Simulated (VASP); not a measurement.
Wanted: the native input for a VASP 6.6.1 run.

| Property | Result |
| --- | --- |
| Task | single point |
| Functional | LDA |
| Potentials or basis | VASP PAW LDA potentials, release 64 (Na_pv, F) |
| Cutoff | 600 eV |
| k mesh | 6 × 6 × 6 |
| Occupations | gaussian, width 0.1 eV |
| Spin | no spin polarisation |
| Dipole correction | no |
| Further INCAR settings | ALGO = Normal; EDIFF = 1e-06; NBANDS = 14 |

The structure of NaF lies in POSCAR:

```
NaF
1.0
    0.0000000000      2.3150000000      2.3150000000
    2.3150000000      0.0000000000      2.3150000000
    2.3150000000      2.3150000000      0.0000000000
Na F
1 1
Direct
    0.0000000000      0.0000000000      0.0000000000
    0.5000000000      0.5000000000      0.5000000000
```

The input as run:

INCAR

```
SYSTEM = NaF
PREC = Accurate
ENCUT = 600
EDIFF = 1E-6
ISMEAR = 0
SIGMA = 0.1
LREAL = .False.
LASPH = .True.
NELM = 120
ALGO = Normal
ISIF = 2
LWAVE = .False.
LCHARG = .False.
NBANDS = 14
GGA_COMPAT = .False.
```

KPOINTS

```
regular mesh
0
Gamma
  6 6 6
  0 0 0
```

Potentials or basis: VASP PAW LDA potentials, release 64 (Na_pv, F).

The run is started by

```console
$ cat potpaw_LDA.64/Na_pv/POTCAR potpaw_LDA.64/F/POTCAR > POTCAR
$ mpirun -np 1 vasp_std > vasp.out
```

It gave:

```
Pressure               : -4.4 GPa
Band gap on the k mesh : 5.97 eV
```

Caveat: the cell stands under tension.

Wall time 5.4 s on 1 thread of Intel Xeon 8481C, with other jobs on the host, peak memory 0.13 GiB.
